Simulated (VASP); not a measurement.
# CuSi16 in VASP: further runs

Runs on CuSi16. Level: PBE+D3(BJ). Tasks: single point.

Everything below comes from runs of VASP 6.6.1. Logs are shortened: lines on timing, memory, paths and dates and some standing lists are left out, and cuts for length are marked.

## 1. The cell of the first run

The cell holds a slab with vacuum, 17 atoms: a = 7.667 Å, b = 7.667 Å, c = 21.203 Å, α = 90.00°, β = 90.00°, γ = 90.00°.

## 2. Single point, PBE+D3(BJ), collinear spin

Contents of INCAR:

```
PREC     = Accurate       # precision mode
ENCUT    = 520            # plane-wave cutoff, eV
EDIFF    = 1E-6           # SCF threshold, eV
ISMEAR   = 0              # smearing method
SIGMA    = 0.05           # smearing width, eV
LREAL    = False          # projectors in reciprocal space
LASPH    = True           # aspherical terms in the spheres
NELM     = 200            # most SCF steps
ALGO     = Normal         # electronic algorithm
ISIF     = 2              # what is computed and relaxed
LWAVE    = False          # write WAVECAR
LCHARG   = False          # write CHGCAR
ISPIN    = 2              # spin polarisation
MAGMOM   = 0 0 0 0 0 0 0 0 0 0 0 0 0 0 0 0 1 # initial moments
LORBIT   = 11             # projections on sites
LMAXMIX  = 4              # l up to which the mixer works
LDIPOL   = True         
IDIPOL   = 3            
DIPOL    = 0.5 0.5 0.297
GGA      = PE             # functional
IVDW     = 12             # dispersion correction
NBANDS   = 56             # bands
GGA_COMPAT= False        
NELMDL   = -8           
KPAR     = 4
```

Contents of KPOINTS:

```
regular mesh
0
Gamma
  4 4 1
```

Contents of POSCAR:

```
CuSi16
1.0
    7.6666885535      0.0000000000      0.0000000000
    0.0000000000      7.6666885535      0.0000000000
    0.0000000000      0.0000000000     21.2034818118
Si Cu
16 1
Direct
    0.0000000000      0.2500000000      0.1886482624
    0.0000000000      0.7500000000      0.1886482624
    0.5000000000      0.2500000000      0.1886482624
    0.5000000000      0.7500000000      0.1886482624
    0.0000000000      0.0000000000      0.2525666263
    0.0000000000      0.5000000000      0.2525666263
    0.5000000000      0.0000000000      0.2525666263
    0.5000000000      0.5000000000      0.2525666263
    0.2500000000      0.0000000000      0.3191936750
    0.2500000000      0.5000000000      0.3191936750
    0.7500000000      0.0000000000      0.3191936750
    0.7500000000      0.5000000000      0.3191936750
    0.2500000000      0.2500000000      0.3821769407
    0.2500000000      0.7500000000      0.3821769407
    0.7500000000      0.2500000000      0.3821769407
    0.7500000000      0.7500000000      0.3821769407
    0.2500000000      0.3333333333      0.4859334850
```

Potentials or basis: VASP PAW PBE potentials, release 64 (Si, Cu).

On the command line:

```
$ cat potpaw_PBE.64/Si/POTCAR potpaw_PBE.64/Cu/POTCAR > POTCAR
$ mpirun -np 4 vasp_std > vasp.out
```

OUTCAR:

```text
PREC = Accurate
   ENCUT = 520
   EDIFF = 1E-6
   ISMEAR = 0
   LREAL = False
   LASPH = True
   NELM = 200
   ISIF = 2
   ISPIN = 2
   LORBIT = 11
   GGA = PE
   IVDW = 12
   NELMDL = -8
 IVDW          = 12

 ion  position               nearest neighbor table
   1  0.000  0.250  0.189-   5 2.35   6 2.35
   2  0.000  0.750  0.189-   5 2.35   6 2.35
   3  0.500  0.250  0.189-   7 2.35   8 2.35
   4  0.500  0.750  0.189-   7 2.35   8 2.35
   5  0.000  0.000  0.253-   1 2.35   2 2.35   9 2.38  11 2.38
   6  0.000  0.500  0.253-   1 2.35   2 2.35  10 2.38  12 2.38
   7  0.500  0.000  0.253-   3 2.35   4 2.35   9 2.38  11 2.38
   8  0.500  0.500  0.253-   3 2.35   4 2.35  10 2.38  12 2.38
   9  0.250  0.000  0.319-  13 2.34  14 2.34   5 2.38   7 2.38
  10  0.250  0.500  0.319-  13 2.34  14 2.34   6 2.38   8 2.38
  11  0.750  0.000  0.319-  15 2.34  16 2.34   5 2.38   7 2.38
  12  0.750  0.500  0.319-  15 2.34  16 2.34   6 2.38   8 2.38
  13  0.250  0.250  0.382-  17 2.29  10 2.34   9 2.34
  14  0.250  0.750  0.382-   9 2.34  10 2.34
  15  0.750  0.250  0.382-  11 2.34  12 2.34
  16  0.750  0.750  0.382-  11 2.34  12 2.34
  17  0.250  0.333  0.486-  13 2.29

  LATTYP: Found a simple tetragonal cell.
 ALAT       =     7.6666885535
 C/A-ratio  =     2.7656636452

  Lattice vectors:

 A1 = (   7.6666885535,   0.0000000000,   0.0000000000)
 A2 = (   0.0000000000,   7.6666885535,   0.0000000000)
 A3 = (   0.0000000000,   0.0000000000,  21.2034818118)

Analysis of symmetry for initial positions (statically):
=====================================================================
 Subroutine PRICEL returns:
 Original cell was already a primitive cell.

 Routine SETGRP: Setting up the symmetry group for a
 simple tetragonal supercell.

 Subroutine GETGRP returns: Found  2 space group operations
 (whereof  1 operations were pure point group operations)
 out of a pool of 16 trial point group operations.

The static configuration has the point symmetry C_1 .
 The point group associated with its full space group is C_1h.

Analysis of symmetry for dynamics (positions and initial velocities):
=====================================================================
 Subroutine PRICEL returns:
 Original cell was already a primitive cell.

 Routine SETGRP: Setting up the symmetry group for a
 simple tetragonal supercell.

 Subroutine GETGRP returns: Found  2 space group operations
 (whereof  1 operations were pure point group operations)
 out of a pool of 16 trial point group operations.

The dynamic configuration has the point symmetry C_1 .
 The point group associated with its full space group is C_1h.

[... 178 lines left out ...]
  energy without entropy =      -74.87453426  energy(sigma->0) =      -74.88400172

 E-fermi :  -1.9777     XC(G=0):  -3.5526

 val. band max:       -1.9878704337   @ k =  -0.2500   0.5000   0.0000
 cond. band min:      -1.9709362653   @ k =   0.2500   0.0000   0.0000
 fundamental gap:      0.0169341683
 Fermi energy:        -1.9777282031

 spin component 1

 k-point     1 :       0.0000    0.0000    0.0000
  band No.  band energies     occupation
      1     -12.8778      1.00000
      2     -11.4231      1.00000
      3     -11.2880      1.00000
      4     -11.1648      1.00000
      5     -10.7531      1.00000
      6      -9.6443      1.00000
[... 457 lines left out ...]
     48       1.5672      0.00000
     49       1.9380      0.00000
 Fermi energy:        -1.9777282031

 spin component 2

 k-point     1 :       0.0000    0.0000    0.0000
  band No.  band energies     occupation
      1     -12.8705      1.00000
      2     -11.4185      1.00000
      3     -11.2811      1.00000
      4     -11.1559      1.00000
      5     -10.7413      1.00000
      6      -9.6306      1.00000
[... 457 lines left out ...]
     48       1.5739      0.00000
     49       1.9472      0.00000
 [bands above 49 left out]

------------------------ aborting loop because EDIFF is reached ----------------------------------------

 vacuum level on the upper side and lower side of the slab       (xc-potential included)        -0.690         0.464

 Edisp (eV)   -3.88296

 E8    (eV) :    -1.6868

  FORCE on cell =-STRESS in cart. coord.  units (eV):
  Direction    XX          YY          ZZ          XY          YZ          ZX
  --------------------------------------------------------------------------------------
  -------------------------------------------------------------------------------------
  Total     -14.71264    -6.24353    -4.01684     0.00000    -0.75164     0.00000
  in kB     -18.91378    -8.02635    -5.16384     0.00000    -0.96627     0.00000
  external pressure =      -10.70 kB  Pullay stress =        0.00 kB

 VOLUME and BASIS-vectors are now :
 -----------------------------------------------------------------------------
  energy-cutoff  :      520.00
  volume of cell :     1246.30
      direct lattice vectors                 reciprocal lattice vectors
     7.666688554  0.000000000  0.000000000     0.130434410  0.000000000  0.000000000
     0.000000000  7.666688554  0.000000000     0.000000000  0.130434410  0.000000000
     0.000000000  0.000000000 21.203481812     0.000000000  0.000000000  0.047162066

 POSITION                                       TOTAL-FORCE (eV/Angst)
 -----------------------------------------------------------------------------------
      0.00000      1.91667      4.00000         0.023942      0.012177      0.176162
      0.00000      5.75002      4.00000        -0.146896      0.004588      0.074594
      3.83334      1.91667      4.00000        -0.023942      0.012177      0.176162
      3.83334      5.75002      4.00000         0.146896      0.004588      0.074594
      0.00000      0.00000      5.35529         0.053577     -0.002329     -0.031313
      0.00000      3.83334      5.35529         0.055667      0.032454     -0.057574
[... 9 lines left out ...]
      5.75002      5.75002      8.10348         0.000000     -0.007947      0.013699
      1.91667      2.55556     10.30348         0.000000     -0.280076     -1.031703
 -----------------------------------------------------------------------------------
    total drift:                               -0.000000      0.000155     -0.000046

  FREE ENERGIE OF THE ION-ELECTRON SYSTEM (eV)
  ---------------------------------------------------
  free  energy   TOTEN  =       -78.7764256257 eV

  energy  without entropy=      -78.7574907068  energy(sigma->0) =      -78.76695817

 vacuum level on the upper side and lower side of the slab         2.029         3.220

 total charge

# of ion       s       p       d       tot
------------------------------------------
    1        0.862   0.722   0.000   1.584
    2        0.860   0.723   0.000   1.584
    3        0.862   0.722   0.000   1.584
    4        0.860   0.723   0.000   1.584
    5        0.775   0.895   0.000   1.670
    6        0.775   0.896   0.000   1.671
[... 9 lines left out ...]
   16        0.856   0.735   0.000   1.591
   17        0.440   0.067   9.324   9.832
--------------------------------------------------
tot         13.441  13.143   9.324  35.908

 magnetization (x)

# of ion       s       p       d       tot
------------------------------------------
    1        0.001   0.011   0.000   0.012
    2       -0.000   0.003   0.000   0.002
    3        0.001   0.011   0.000   0.012
    4       -0.000   0.003   0.000   0.002
    5       -0.000   0.001   0.000   0.001
    6       -0.000   0.001   0.000   0.001
[... 9 lines left out ...]
   16        0.000   0.006   0.000   0.006
   17       -0.000   0.000   0.002   0.002
--------------------------------------------------
tot          0.003   0.057   0.002   0.061
```

Wall time 64 min (4 MPI ranks of AMD EPYC 9755, shared host); peak memory 2.2 GiB.

Results:

```yaml
Free_energy: -78.7764 eV
Largest_force: 1.069 eV/Å
Net_moment: 0.19 μB per cell
Valence_electrons_inside_the_program's_atomic_spheres: Si 1.58, 1.67, 1.66, 1.61, 1.59 (each value once); Cu 9.83
Dispersion_energy_per_atom: -0.228 eV
```

Forces in eV/Å, atoms in the order of the input:
```
Si   0.024  0.012  0.176
Si  -0.147  0.005  0.075
Si  -0.024  0.012  0.176
Si   0.147  0.005  0.075
Si   0.054 -0.002 -0.031
Si   0.056  0.032 -0.058
Si  -0.054 -0.002 -0.031
Si  -0.056  0.032 -0.058
Si   0.000 -0.220  0.130
Si   0.000  0.103 -0.019
Si   0.000 -0.099 -0.003
Si   0.000  0.091 -0.009
Si   0.000  0.409  0.434
Si   0.000 -0.119  0.128
Si   0.000  0.030  0.032
Si   0.000 -0.008  0.014
Cu   0.000 -0.280 -1.032
```

## 3. Single point, PBE+D3(BJ), collinear spin

Contents of INCAR:

```
PREC = Accurate
ENCUT = 520
EDIFF = 1E-6
ISMEAR = 0
SIGMA = 0.05
LREAL = F
LASPH = T
NELM = 200
ALGO = Normal
ISIF = 2
LWAVE = F
LCHARG = T
ISPIN = 2
MAGMOM = 0 0 0 0 0 0 0 0 0 0 0 0 0 0 0 0 1
LORBIT = 11
LMAXMIX = 4
LDIPOL = T
IDIPOL = 3
DIPOL = 0.5 0.5 0.297
GGA = PE
IVDW = 12
LVHAR = T
LVACPOTAV = T
NBANDS = 56
GGA_COMPAT = F
NELMDL = -8
KPAR = 4
```

KPOINTS is that of step 2.

Changes to POSCAR since step 2:

```diff
@@ -24,2 +24,2 @@
     0.7500000000      0.7500000000      0.3821769407
-    0.2500000000      0.3333333333      0.4859334850
+    0.3333333333      0.5000000000      0.4859334850
```

Potentials or basis: VASP PAW PBE potentials, release 64 (Si, Cu).

On the command line:

```
$ cat potpaw_PBE.64/Si/POTCAR potpaw_PBE.64/Cu/POTCAR > POTCAR
$ mpirun -np 4 vasp_std > vasp.out
```

OUTCAR:

```text
PREC = Accurate
   ENCUT = 520
   EDIFF = 1E-6
   ISMEAR = 0
   LREAL = F
   LASPH = T
   NELM = 200
   ISIF = 2
   ISPIN = 2
   LORBIT = 11
   GGA = PE
   IVDW = 12
   NELMDL = -8
 IVDW          = 12

 ion  position               nearest neighbor table
   1  0.000  0.250  0.189-   5 2.35   6 2.35
   2  0.000  0.750  0.189-   5 2.35   6 2.35
   3  0.500  0.250  0.189-   7 2.35   8 2.35
   4  0.500  0.750  0.189-   7 2.35   8 2.35
   5  0.000  0.000  0.253-   1 2.35   2 2.35   9 2.38  11 2.38
   6  0.000  0.500  0.253-   1 2.35   2 2.35  10 2.38  12 2.38
   7  0.500  0.000  0.253-   3 2.35   4 2.35   9 2.38  11 2.38
   8  0.500  0.500  0.253-   3 2.35   4 2.35  10 2.38  12 2.38
   9  0.250  0.000  0.319-  13 2.34  14 2.34   5 2.38   7 2.38
[... 1205 lines left out ...]
      0.00000      3.83334      5.35529         0.092628      0.000000     -0.021159
[... 9 lines left out ...]
      5.75002      5.75002      8.10348        -0.026177     -0.059877      0.034718
      2.55556      3.83334     10.30348        -0.238456      0.000000     -1.538107
 -----------------------------------------------------------------------------------
    total drift:                               -0.000320     -0.000000     -0.001144

  FREE ENERGIE OF THE ION-ELECTRON SYSTEM (eV)
  ---------------------------------------------------
  free  energy   TOTEN  =       -78.2542309850 eV

  energy  without entropy=      -78.2386221983  energy(sigma->0) =      -78.24642659

 vacuum level on the upper side and lower side of the slab         2.414         3.250

 total charge

# of ion       s       p       d       tot
------------------------------------------
    1        0.862   0.721   0.000   1.583
    2        0.862   0.721   0.000   1.583
    3        0.861   0.723   0.000   1.584
    4        0.861   0.723   0.000   1.584
    5        0.775   0.896   0.000   1.671
    6        0.773   0.899   0.000   1.672
[... 9 lines left out ...]
   16        0.858   0.731   0.000   1.589
   17        0.317   0.039   9.354   9.710
--------------------------------------------------
tot         13.335  13.055   9.354  35.744

 magnetization (x)

# of ion       s       p       d       tot
------------------------------------------
    1        0.000   0.000   0.000   0.000
    2        0.000   0.000   0.000   0.000
    3        0.000   0.000   0.000   0.000
    4        0.000   0.000   0.000   0.000
    5       -0.000   0.000   0.000   0.000
    6       -0.000   0.000   0.000   0.000
[... 9 lines left out ...]
   16        0.000   0.000   0.000   0.000
   17       -0.000  -0.000  -0.000  -0.000
--------------------------------------------------
tot         -0.000   0.000  -0.000   0.000
```

OSZICAR:

```text
N       E                     dE             d eps       ncg     rms          rms(c)
DAV:   1     0.397416722154E+03    0.39742E+03   -0.21916E+04  2016   0.943E+02
DAV:   2    -0.301367967676E+02   -0.42755E+03   -0.39809E+03  2736   0.179E+02
DAV:   3    -0.793833270082E+02   -0.49247E+02   -0.47489E+02  2384   0.623E+01
[... 50 lines left out ...]
DAV:  54    -0.743135595285E+02   -0.52067E-05   -0.35915E-06  2088   0.268E-02    0.137E-02
DAV:  55    -0.743135674325E+02   -0.79039E-05   -0.95953E-07  1832   0.730E-03    0.122E-02
DAV:  56    -0.743135702370E+02   -0.28045E-05   -0.48320E-07  1712   0.417E-03    0.110E-02
DAV:  57    -0.743135718127E+02   -0.15757E-05   -0.21123E-07  1416   0.231E-03    0.112E-02
DAV:  58    -0.743135719167E+02   -0.10396E-06   -0.86428E-08  1392   0.316E-03
   1 F= -.78254231E+02 E0= -.78246427E+02  d E =-.156088E-01  mag=     0.0014
```

Run time: 88 min. Hardware: 4 MPI ranks of Oxide Virtual Turin-like, shared host; peak memory 2.2 GiB.

Results:

```yaml
Free_energy: -78.2542 eV
Largest_force: 1.556 eV/Å
Net_moment: 0.00 μB per cell
Valence_electrons_inside_the_program's_atomic_spheres: Si 1.58, 1.67, 1.66, 1.59 (each value once); Cu 9.71
Dispersion_energy_per_atom: -0.232 eV
```

Forces in eV/Å, atoms in the order of the input:
```
Si  -0.083 -0.006  0.100
Si  -0.083  0.006  0.100
Si   0.077 -0.008  0.131
Si   0.077  0.008  0.131
Si   0.080  0.000  0.027
Si   0.093  0.000 -0.021
Si  -0.050  0.000 -0.078
Si  -0.058  0.000 -0.091
Si   0.016  0.000  0.079
Si  -0.133  0.000 -0.156
Si  -0.006  0.000  0.016
Si   0.024  0.000  0.002
Si   0.169  0.743  0.616
Si   0.169 -0.743  0.616
Si  -0.026  0.060  0.035
Si  -0.026 -0.060  0.035
Cu  -0.238  0.000 -1.538
```

## 4. Single point, PBE+D3(BJ), collinear spin

Contents of INCAR:

```
ALGO = Normal ; DIPOL = 0.5 0.5 0.297
EDIFF = 1E-6 ; ENCUT = 520
GGA = PE ; GGA_COMPAT = False
IDIPOL = 3 ; ISIF = 2
ISMEAR = 0 ; ISPIN = 2
IVDW = 12 ; KPAR = 4
LASPH = True ; LCHARG = False
LDIPOL = True ; LMAXMIX = 4
LORBIT = 11 ; LREAL = False
LWAVE = False ; MAGMOM = 0 0 0 0 0 0 0 0 0 0 0 0 0 0 0 0 1
NBANDS = 56 ; NELM = 200
NELMDL = -8 ; PREC = Accurate
SIGMA = 0.05
```

Contents of KPOINTS:

```
k-points
0
Gamma
  4 4 1
```

Changes to POSCAR since step 3:

```diff
@@ -24,2 +24,2 @@
     0.7500000000      0.7500000000      0.3821769407
-    0.3333333333      0.5000000000      0.4859334850
+    0.2500000000      0.4166666667      0.4859334850
```

On the command line:

```
$ cat potpaw_PBE.64/Si/POTCAR potpaw_PBE.64/Cu/POTCAR > POTCAR
$ mpirun -np 4 vasp_std > vasp.out
```

Run time: 70 min. Hardware: 4 MPI ranks of Oxide Virtual Turin-like, shared host; peak memory 2.2 GiB.

It converged, with:

| Property | Result |
| --- | --- |
| Free energy | -78.5011 eV |
| Largest force | 1.696 eV/Å |
| Net moment | 0.00 μB per cell |
| Valence electrons inside the program's atomic spheres | Si 1.58, 1.67, 1.66, 1.59 (each value once); Cu 9.75 |
| Dispersion energy per atom | -0.229 eV |

Forces on the atoms (eV/Å):
```
Si  -0.023  0.009  0.152
Si  -0.130  0.011  0.092
Si   0.023  0.009  0.152
Si   0.130  0.011  0.092
Si   0.065  0.019 -0.028
Si   0.071  0.013 -0.067
Si  -0.065  0.019 -0.028
Si  -0.071  0.013 -0.067
Si   0.000 -0.182  0.114
Si   0.000  0.044 -0.122
Si   0.000 -0.073  0.009
Si   0.000  0.066  0.001
Si   0.000  0.926  0.943
Si   0.000 -0.422  0.351
Si   0.000  0.039  0.017
Si   0.000 -0.020  0.013
Cu   0.000 -0.483 -1.626
```

Levels at points of the mesh, in eV from the Fermi level:
Spin up:
| k point | band 33 | band 34 | band 35 | band 36 | band 37 | band 38 | band 39 | band 40 | band 41 | band 42 |
| --- | --- | --- | --- | --- | --- | --- | --- | --- | --- | --- |
| (0.00, 0.00, 0.00) | -0.88 | -0.82 | -0.55 | -0.39 | -0.02 | 0.09 | 0.10 | 0.60 | 0.74 | 1.28 |
| (0.50, 0.00, 0.00) | -0.89 | -0.56 | -0.54 | -0.52 | -0.50 | 0.27 | 0.78 | 0.83 | 0.85 | 0.91 |
| (0.00, 0.50, 0.00) | -0.68 | -0.67 | -0.67 | -0.24 | -0.13 | -0.02 | 0.02 | 0.03 | 0.04 | 0.98 |
| (0.50, 0.50, 0.00) | -0.56 | -0.48 | -0.37 | -0.33 | -0.30 | 0.52 | 0.57 | 0.60 | 0.61 | 0.92 |
Spin down:
| k point | band 33 | band 34 | band 35 | band 36 | band 37 | band 38 | band 39 | band 40 | band 41 | band 42 |
| --- | --- | --- | --- | --- | --- | --- | --- | --- | --- | --- |
| (0.00, 0.00, 0.00) | -0.88 | -0.82 | -0.55 | -0.39 | -0.02 | 0.09 | 0.10 | 0.60 | 0.74 | 1.28 |
| (0.50, 0.00, 0.00) | -0.89 | -0.56 | -0.54 | -0.52 | -0.50 | 0.27 | 0.78 | 0.83 | 0.85 | 0.91 |
| (0.00, 0.50, 0.00) | -0.68 | -0.67 | -0.67 | -0.24 | -0.13 | -0.02 | 0.02 | 0.03 | 0.04 | 0.98 |
| (0.50, 0.50, 0.00) | -0.56 | -0.48 | -0.37 | -0.33 | -0.30 | 0.52 | 0.57 | 0.60 | 0.61 | 0.92 |

## 5. Summary

```csv
cell,gap on the mesh (eV),moment (μB),largest force (eV/Å)
"as given, atomic positions A",none,0.19,1.07
"as given, atomic positions B",none,0.00,1.56
"as given, atomic positions C",none,0.00,1.70
```

Alike in all rows: task single point; level PBE+D3(BJ); potentials or basis VASP PAW PBE potentials, release 64 (Si, Cu); spin collinear; k mesh 4 × 4 × 1; cutoff (eV) 520; smearing gaussian 0.05 eV.

Total energies depend on the potentials used, so only differences within one code and one set of settings carry meaning.

The gap in the log of VASP goes by the Fermi energy; the results here count the filled bands.